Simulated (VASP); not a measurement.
# Se (P6/mmm) in VASP: a series of runs

Se is run at these levels: PBE; tasks: single point.

Program: VASP 6.6.1. These are calculated values, not measurements. Logs are shortened: lines on timing, memory, paths and dates and some standing lists are left out, and cuts for length are marked.

### Step 1. The cell of the first run

The structure is hexagonal, space group P6/mmm (No. 191). Conventional cell: a = 6.119 Å, b = 6.119 Å, c = 4.300 Å, α = 90.00°, β = 90.00°, γ = 120.00°. Within 4.6 Å of Se (site symmetry 6/mmm) lie 20 Se at 3.53 to 4.30 Å. Se (site symmetry mmm) has 12 Se at 2.78 to 3.74 Å within 3.8 Å. Se (site symmetry -6m2) has 12 Se at 2.78 to 3.53 Å within 3.7 Å.

This isn't the form of Se at room conditions, which is trigonal, of chains.

### Step 2. Single point, PBE

File INCAR:

```
PREC = Accurate
ENCUT = 500
EDIFF = 1E-6
ISMEAR = 0
SIGMA = 0.1
LREAL = F
LASPH = T
NELM = 120
ALGO = Normal
ISIF = 2
LWAVE = F
LCHARG = F
GGA = PE
NBANDS = 27
GGA_COMPAT = F
```

File KPOINTS:

```
Automatic mesh
0
Gamma
  3 3 4
```

File POSCAR:

```
Se
1.0
    6.1190096040      0.0000000029      0.0000000000
   -3.0595048045      5.2992177616      0.0000000000
    0.0000000000      0.0000000000      4.3003422450
Se
6
Direct
    0.0000000000      0.0000000000      0.0000000000
    0.5000000000      0.0000000000      0.5000000000
    0.5000000000      0.5000000000      0.5000000000
    0.0000000000      0.5000000000      0.5000000000
    0.3333333333      0.6666666667      0.0000000000
    0.6666666667      0.3333333333      0.0000000000
```

Potentials or basis: VASP PAW PBE potentials, release 64 (Se).

Started as:

```bash
$ cat potpaw_PBE.64/Se/POTCAR > POTCAR
$ mpirun -np 1 vasp_std > vasp.out
```

OUTCAR:

```text
PREC = Accurate
   ENCUT = 500
   EDIFF = 1E-6
   ISMEAR = 0
   LREAL = F
   LASPH = T
   NELM = 120
   ISIF = 2
   GGA = PE

 ion  position               nearest neighbor table
   1  0.000  0.000  0.000-
   2  0.500  0.000  0.500-   5 2.78   6 2.78   5 2.78   6 2.78
   3  0.500  0.500  0.500-   5 2.78   6 2.78   5 2.78   6 2.78
   4  0.000  0.500  0.500-   5 2.78   6 2.78   5 2.78   6 2.78
   5  0.333  0.667  0.000-   2 2.78   2 2.78   4 2.78   4 2.78   3 2.78   3 2.78
   6  0.667  0.333  0.000-   2 2.78   2 2.78   4 2.78   4 2.78   3 2.78   3 2.78

  LATTYP: Found a hexagonal cell.
 ALAT       =     6.1190096040
 C/A-ratio  =     0.7027840326

  Lattice vectors:

 A1 = (   6.1190096040,   0.0000000029,   0.0000000000)
 A2 = (  -3.0595048045,   5.2992177616,   0.0000000000)
 A3 = (   0.0000000000,   0.0000000000,   4.3003422450)

Analysis of symmetry for initial positions (statically):
=====================================================================
 Subroutine PRICEL returns:
 Original cell was already a primitive cell.

 Routine SETGRP: Setting up the symmetry group for a
 hexagonal supercell.

 Subroutine GETGRP returns: Found 24 space group operations
 (whereof 24 operations were pure point group operations)
 out of a pool of 24 trial point group operations.

The static configuration has the point symmetry D_6h.

Analysis of symmetry for dynamics (positions and initial velocities):
=====================================================================
 Subroutine PRICEL returns:
 Original cell was already a primitive cell.

 Routine SETGRP: Setting up the symmetry group for a
 hexagonal supercell.

 Subroutine GETGRP returns: Found 24 space group operations
 (whereof 24 operations were pure point group operations)
 out of a pool of 24 trial point group operations.

The dynamic configuration has the point symmetry D_6h.

 Subroutine INISYM returns: Found 24 space group operations
 (whereof 24 operations are pure point group operations),
 and found     1 'primitive' translations

----------------------------------------------------------------------------------------

                                     Primitive cell

  volume of cell :     139.4427

  direct lattice vectors                    reciprocal lattice vectors
     6.119009604  0.000000003  0.000000000     0.163425140  0.094353549  0.000000000
    -3.059504804  5.299217762  0.000000000    -0.000000000  0.188707097  0.000000000
     0.000000000  0.000000000  4.300342245     0.000000000  0.000000000  0.232539631

  length of vectors
     6.119009604  6.119009604  4.300342245     0.188707097  0.188707097  0.232539631

  position of ions in fractional coordinates (direct lattice)
     0.000000000  0.000000000  0.000000000
     0.500000000  1.000000000  0.500000000
     0.500000000  0.500000000  0.500000000
     1.000000000  0.500000000  0.500000000
     0.333333333  0.666666667  0.000000000
     0.666666667  0.333333333  0.000000000

  ion indices of the primitive-cell ions
   primitive index   ion index
                 1           1
                 2           2
                 3           3
                 4           4
                 5           5
                 6           6

----------------------------------------------------------------------------------------

 KPOINTS: Automatic mesh

Automatic generation of k-mesh.
 Grid dimensions read from file:
 generate k-points for:    3    3    4

 Generating k-lattice:

  Cartesian coordinates                     Fractional coordinates (reciprocal lattice)
     0.054475047  0.031451183  0.000000000     0.333333333 -0.000000000  0.000000000
    -0.000000000  0.062902366  0.000000000    -0.000000000  0.333333333  0.000000000
     0.000000000  0.000000000  0.058134908     0.000000000  0.000000000  0.250000000

  Length of vectors
     0.062902366  0.062902366  0.058134908

  Shift w.r.t. Gamma in fractional coordinates (k-lattice)
     0.000000000  0.000000000  0.000000000

 Subroutine IBZKPT returns following result:
 ===========================================

 Found      9 irreducible k-points:

 Following reciprocal coordinates:
            Coordinates               Weight
  0.000000  0.000000  0.000000      1.000000
  0.333333  0.000000  0.000000      6.000000
  0.333333  0.333333  0.000000      2.000000
  0.000000  0.000000  0.250000      2.000000
  0.333333  0.000000  0.250000     12.000000
  0.333333  0.333333  0.250000      4.000000
  0.000000  0.000000  0.500000      1.000000
  0.333333  0.000000  0.500000      6.000000
  0.333333  0.333333  0.500000      2.000000
   k-points           NKPTS =      9   k-points in BZ     NKDIM =      9   number of bands    NBANDS=     27
   number of dos      NEDOS =    301   number of ions     NIONS =      6
   total plane-waves  NPLWV =  73728
   dimension x,y,z NGX =    48 NGY =   48 NGZ =   32
   dimension x,y,z NGXF=    96 NGYF=   96 NGZF=   64
   ions per type =               6
   NGX,Y,Z   is equivalent  to a cutoff of  13.04, 13.04, 12.37 a.u.
   NGXF,Y,Z  is equivalent  to a cutoff of  26.08, 26.08, 24.74 a.u.
 SYSTEM =  unknown system
   PREC   = accura    normal or accurate (medium, high low for compatibility)
   ISTART =      0    job   : 0-new  1-cont  2-samecut
   ICHARG =      2    charge: 1-file 2-atom 10-const
   ISPIN  =      1    spin polarized calculation?
   LNONCOLLINEAR =      F non collinear calculations
   LSORBIT =      F    spin-orbit coupling
   LASPH  =      T    aspherical Exc in radial PAW
   ENCUT  =  500.0 eV  36.75 Ry    6.06 a.u.  11.16 11.16  7.84*2*pi/ulx,y,z
   NELM   =    120;   NELMIN=  2; NELMDL= -5     # of ELM steps
   EDIFF  = 0.1E-05   stopping-criterion for ELM
   LREAL  =      F    real-space projection
   EDIFFG = 0.1E-04   stopping-criterion for IOM
   NSW    =      0    number of steps for IOM
   IBRION =     -1    ionic relax: 0-MD 1-quasi-New 2-CG
   NFREE  =      0    steps in history (QN), initial steepest desc. (CG)
   ISIF   =      2    stress and relaxation
   ISYM   =      2    0-nonsym 1-usesym 2-fastsym
   POTIM  = 0.5000    time-step for ionic-motion
   TEBEG  =    0.0;   TEEND  =   0.0 temperature during run
   PSTRESS=    0.0 pullay stress
   NELECT =      36.0000    total number of electrons
   NUPDOWN=      -1.0000    fix difference up-down
   EMIN   =  10.00;   EMAX   =-10.00  energy-range for DOS
   EFERMI =   0.00;   METHOD = LEGACY
   ISMEAR =     0;   SIGMA  =   0.10  broadening in eV -4-tet -1-fermi 0-gaus
   EFERMI_NEDOS =   21; number of points for ismear=-14 and -15
   IALGO  =     38    algorithm
   IMIX   =      4    mixing-type and parameters
     AMIX     =   0.40;   BMIX     =  1.00
     AMIX_MAG =   1.60;   BMIX_MAG =  1.00
  volume/ion in A,a.u.               =      23.24       156.83
  Fermi-wavevector in a.u.,A,eV,Ry     =   1.042422  1.969892 14.784692  1.086644
  Thomas-Fermi vector in A             =   2.177087
   LORBIT       =      0    0 simple, 1 ext, 2 COOP (PROOUT), +10 PAW based schemes
   GGA     = PE    functional components
   LHFCALC =     F    Hartree Fock is set to
   AEXX    =    0.0000 exact exchange contribution
   IVDW    =     0    specifies the selected vdW correction
   LEPSILON=     F    determine dielectric tensor
   LRPA    =     F    only Hartree local field effects (RPA)
 non-spin polarized calculation
 Gauss-broadening in eV      SIGMA  =   0.10
  energy-cutoff  :      500.00
  volume of cell :      139.44
 maximum number of plane-waves:      3552
 NGX is ok and might be reduce to    48
   NGX = 23   NGY = 23   NGZ = 15

 number of electron      35.9999998 magnetization

 Free energy of the ion-electron system (eV)
  ---------------------------------------------------
  ext. energy  EPLUGINS =         0.00000000
  ---------------------------------------------------
  free energy    TOTEN  =       -16.81521855 eV

  energy without entropy =      -16.76444117  energy(sigma->0) =      -16.78982986

 E-fermi :   3.6936     XC(G=0):  -9.8296

 val. band max:        3.6901193078   @ k =   0.3333   0.3333   0.0000
 cond. band min:       3.7325474998   @ k =   0.3333   0.0000   0.2500
 fundamental gap:      0.0424281920
 Fermi energy:         3.6936378534

 k-point     1 :       0.0000    0.0000    0.0000
  band No.  band energies     occupation
      1     -12.1706      2.00000
      2      -9.3477      2.00000
      3      -8.7130      2.00000
      4      -8.7130      2.00000
      5      -7.6159      2.00000
      6      -6.8627      2.00000
[... 19 lines left out ...]
     26      10.0069      0.00000
     27      10.3851      0.00000

 k-point     2 :       0.3333    0.0000    0.0000
  band No.  band energies     occupation
      1     -11.8242      2.00000
      2     -10.5261      2.00000
      3      -8.7482      2.00000
      4      -7.8321      2.00000
      5      -7.5464      2.00000
      6      -6.9339      2.00000
[... 19 lines left out ...]
     26      10.8559      0.00000
     27      11.3246      0.00000

 k-point     3 :       0.3333    0.3333    0.0000
  band No.  band energies     occupation
      1     -11.2694      2.00000
      2     -11.2694      2.00000
      3      -8.8912      2.00000
      4      -7.6236      2.00000
      5      -7.1606      2.00000
      6      -7.1606      2.00000
[... 19 lines left out ...]
     26      11.1954      0.00000
     27      11.3660      0.00000

 k-point     4 :       0.0000    0.0000    0.2500
  band No.  band energies     occupation
      1     -11.7339      2.00000
      2      -9.1213      2.00000
      3      -8.5748      2.00000
      4      -8.5748      2.00000
      5      -8.3961      2.00000
      6      -7.5077      2.00000
[... 19 lines left out ...]
     26      11.3536      0.00000
     27      11.7732      0.00000

 k-point     5 :       0.3333    0.0000    0.2500
  band No.  band energies     occupation
      1     -11.3946      2.00000
      2     -10.1497      2.00000
      3      -8.6062      2.00000
      4      -8.2134      2.00000
      5      -8.0779      2.00000
      6      -7.6296      2.00000
[... 19 lines left out ...]
     26      11.0041      0.00000
     27      11.6521      0.00000

 k-point     6 :       0.3333    0.3333    0.2500
  band No.  band energies     occupation
      1     -10.8557      2.00000
      2     -10.8557      2.00000
      3      -8.7097      2.00000
      4      -8.0491      2.00000
      5      -8.0491      2.00000
      6      -7.6284      2.00000
[... 19 lines left out ...]
     26      10.7539      0.00000
     27      10.7539      0.00000

 k-point     7 :       0.0000    0.0000    0.5000
  band No.  band energies     occupation
      1     -10.7146      2.00000
      2     -10.0797      2.00000
      3      -8.8468      2.00000
      4      -8.4220      2.00000
      5      -8.4220      2.00000
      6      -7.4669      2.00000
[... 19 lines left out ...]
     26      11.8064      0.00000
     27      12.1410      0.00000

 k-point     8 :       0.3333    0.0000    0.5000
  band No.  band energies     occupation
      1     -10.3753      2.00000
      2      -9.8295      2.00000
      3      -9.1514      2.00000
      4      -9.1425      2.00000
      5      -8.4486      2.00000
      6      -7.5820      2.00000
[... 19 lines left out ...]
     26      10.9975      0.00000
     27      12.2417      0.00000

 k-point     9 :       0.3333    0.3333    0.5000
  band No.  band energies     occupation
      1      -9.8356      2.00000
      2      -9.8356      2.00000
      3      -9.4889      2.00000
      4      -9.4889      2.00000
      5      -8.4825      2.00000
      6      -7.6695      2.00000
[... 19 lines left out ...]
     26      11.0796      0.00000
     27      11.0796      0.00000

------------------------ aborting loop because EDIFF is reached ----------------------------------------

  FORCE on cell =-STRESS in cart. coord.  units (eV):
  Direction    XX          YY          ZZ          XY          YZ          ZX
  --------------------------------------------------------------------------------------
  -------------------------------------------------------------------------------------
  Total        0.0293181      0.0293181      0.0277166      0.0000000      0.0000000      0.0000000
  in kB        0.3368607      0.3368607      0.3184601      0.0000000      0.0000000      0.0000000
  external PRESSURE =       0.3307272 kB  Pullay stress =       0.0000000 kB

 VOLUME and BASIS-vectors are now :
 -----------------------------------------------------------------------------
  energy-cutoff  :      500.00
  volume of cell :      139.44
      direct lattice vectors                 reciprocal lattice vectors
     6.119009604  0.000000003  0.000000000     0.163425140  0.094353549  0.000000000
    -3.059504804  5.299217762  0.000000000    -0.000000000  0.188707097  0.000000000
     0.000000000  0.000000000  4.300342245     0.000000000  0.000000000  0.232539631

 POSITION                                       TOTAL-FORCE (eV/Angst)
 -----------------------------------------------------------------------------------
      0.00000      0.00000      0.00000        -0.000000     -0.000000      0.000000
      3.05950      0.00000      2.15017        -0.000000     -0.000000      0.000000
      1.52975      2.64961      2.15017        -0.000000     -0.000000      0.000000
     -1.52975      2.64961      2.15017        -0.000000     -0.000000      0.000000
     -0.00000      3.53281      0.00000        -0.000000      0.000000      0.000000
      3.05950      1.76641      0.00000         0.000000     -0.000000      0.000000
 -----------------------------------------------------------------------------------
    total drift:                               -0.000000      0.000000     -0.000000

  FREE ENERGIE OF THE ION-ELECTRON SYSTEM (eV)
  ---------------------------------------------------
  free  energy   TOTEN  =       -16.8152185543 eV

  energy  without entropy=      -16.7644411722  energy(sigma->0) =      -16.78982986
```

It took 59 s on 1 thread of Intel Xeon 8259CL, shared host; peak memory 0.24 GiB.

What came out:

```
Free energy            : -16.8152 eV
Pressure               : 0.0 GPa
Band gap on the k mesh : zero (bands 18 and 19 overlap by 0.70 eV)
```

Levels at points of the mesh, in eV from the Fermi level:
| k point | band 15 | band 16 | band 17 | band 18 | band 19 | band 20 | band 21 | band 22 |
| --- | --- | --- | --- | --- | --- | --- | --- | --- |
| (0.00, 0.00, 0.00) | -1.74 | -0.37 | -0.37 | -0.09 | -0.09 | -0.04 | 0.95 | 2.92 |
| (0.00, 0.00, 0.50) | -0.47 | -0.38 | 0.61 | 0.61 | 1.08 | 1.31 | 1.31 | 3.14 |

Caveat: the k points lie up to 0.40 Å⁻¹ apart, too coarse for converged energies and pressures of a metal.

(Continued in part 2 of 2.)
